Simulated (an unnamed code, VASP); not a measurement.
MoS2 in VASP and in the unnamed code

```
S Mo
1.0
     3.11996    0.00000    0.00000
    -1.55998    2.70196    0.00000
     0.00000    0.00000   30.04000
S Mo
2 1
Direct
  0.66667 0.33333 0.23326
  0.66667 0.33333 0.33665
  0.33333 0.66667 0.28495
```

Alike in both runs: functional LDA; k mesh 12 × 12 × 1; occupations gaussian, width 0.03 eV; no spin polarisation.

The unnamed code relaxed the structure, and its values are those at the end. VASP's run is a single point on that final structure, the one shown.

```csv
,VASP,unnamed code
version,VASP 6.6.1,unnamed code
potentials or method,"VASP PAW LDA potentials, release 64 (S, Mo_sv)","scalar-relativistic, plane waves, PAW"
plane-wave cutoff (eV),400,420
valence electrons in the cell,26,26
```

|  | VASP | unnamed code | unnamed code less VASP |
| --- | --- | --- | --- |
| gap on the k mesh at the Fermi level (eV) | 1.87 | 1.86 | -0.008 |
| least direct gap on the mesh (eV) | 1.87 | 1.86 | -0.008 |
| rms of the force components (eV/Å) | 0.007 | 0.001 | -0.0056 |

LDA's correlation is that of Perdew and Zunger in VASP and of Perdew and Wang (1992) in the unnamed code. The unnamed code's warnings: slab cell height set, structure snapped to symmetry, xc potential rough in thin density.

How long it took:

|  | VASP | unnamed code |
| --- | --- | --- |
| wall time | not given | 44 s |
| run on | 1 core | 2 threads |
| processor | Intel Xeon 8259CL | Intel Xeon Platinum 8175M (Skylake/Cascade Lake) |
| launch command | `mpirun -np 1 vasp_std > vasp.out` | `dft run input.yaml --threads 2 --pin off --max-ram 5120MiB --backend cpu --events-out ev --progress --plain --runs-dir out` |

Each time is that of a single run on a shared host, so it is rough. The unnamed code's time covers its whole relaxation, of 5 steps. The unnamed code was a development build.
